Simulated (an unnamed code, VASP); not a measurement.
Co: VASP beside the unnamed code

File INCAR:

```
  PREC = Accurate
  ENCUT = 520
  EDIFF = 1E-6
  ISMEAR = 0
  SIGMA = 0.05
  LREAL = F
  LASPH = T
  NELM = 150
  ALGO = Normal
  ISIF = 2
  LWAVE = F
  LCHARG = F
  ISPIN = 2
  MAGMOM = 1.5 1.5 1.5 1.5
  LORBIT = 11
  LMAXMIX = 4
  GGA = PE
  NBANDS = 30
```

The input KPOINTS:

```
regular mesh
0
Gamma
  16 16 4
```

POSCAR

```
Co
1.0
    2.4937131618      0.0000000000      0.0000000000
   -1.2468565809      2.1596189479      0.0000000000
    0.0000000000      0.0000000000      8.0601803516
Co
4
Direct
    0.3333333333      0.6666666667      0.1250000000
    0.6666666667      0.3333333333      0.3750000000
    0.3333333333      0.6666666667      0.6250000000
    0.6666666667      0.3333333333      0.8750000000
```

Input for the unnamed code:

```yaml
crystal:
  lattice:
    - [2.4937131618, 0.0, 0.0]
    - [-1.2468565809, 2.1596189479, 0.0]
    - [0.0, 0.0, 8.0601803516]
  atoms:
    - { symbol: Co, position: [0.3333333333, 0.6666666667, 0.125], spin: 1.5 }
    - { symbol: Co, position: [0.6666666667, 0.3333333333, 0.375], spin: 1.5 }
    - { symbol: Co, position: [0.3333333333, 0.6666666667, 0.625], spin: 1.5 }
    - { symbol: Co, position: [0.6666666667, 0.3333333333, 0.875], spin: 1.5 }
basis:
  ecutwfc: 420
  ecutrho_ratio: 4
kpoints:
  mp_grid: { grid: [16, 16, 4] }
hamiltonian:
  xc: pbe
scf:
  occupations: { method: gaussian, width: 0.05 }
  lower_state_search: "off"
output:
  forces: true
  stress: true
  eigenvalues: true
  populations: true
magnetization:
  spin_polarized: true
```

Alike in both runs: task single point; functional PBE; k mesh 16 × 16 × 4; occupations gaussian, width 0.05 eV; collinear spin.

|  | VASP | unnamed code |
| --- | --- | --- |
| version | VASP 6.6.1 | unnamed code |
| potentials or method | VASP PAW PBE potentials, release 64 (Co) | scalar-relativistic, plane waves, PAW |
| plane-wave cutoff (eV) | 520 | 420 |
| valence electrons in the cell | 36 | 68 |

|  | VASP | unnamed code | unnamed code less VASP |
| --- | --- | --- | --- |
| gap on the k mesh at the Fermi level (eV) | none | none | - |
| pressure (GPa) | -1.1 | -0.5 | +0.68 |
| traceless stress, the component that is largest in VASP (GPa) | 0.17 | 0.20 | +0.029 |
| net moment per atom (μB) | 1.57 | 1.58 | +0.004 |
| size of the moment on the site where the two differ most (μB) | 1.60 | 1.66 | +0.062 |

Site moments also hang on the region over which each program counts them. A gap of «none» marks a metal or a gap that the smearing closes. With one functional, cell and mesh, what is left measures potentials, basis and numerics. VASP's potentials hold 36 valence electrons a cell and the unnamed code's 68, so a difference there can come from the potentials and not from the codes.

Run times:

|  | VASP | unnamed code |
| --- | --- | --- |
| wall time | not given | 14 s |
| run on | 1 core | 2 threads |
| processor | Intel Xeon 6975P-C (Granite Rapids) | AMD EPYC 7R43 (Zen 3) |
| launch command | `mpirun -np 1 vasp_std > vasp.out` | `dft run input.yaml --threads 2 --pin off --max-ram 5120MiB --backend cpu --events-out ev --progress --plain --runs-dir out` |

Each run was timed once on a shared host, so it is rough. A time includes anything else that the run computed. The unnamed code was a development build. These times show the scale of the cost.
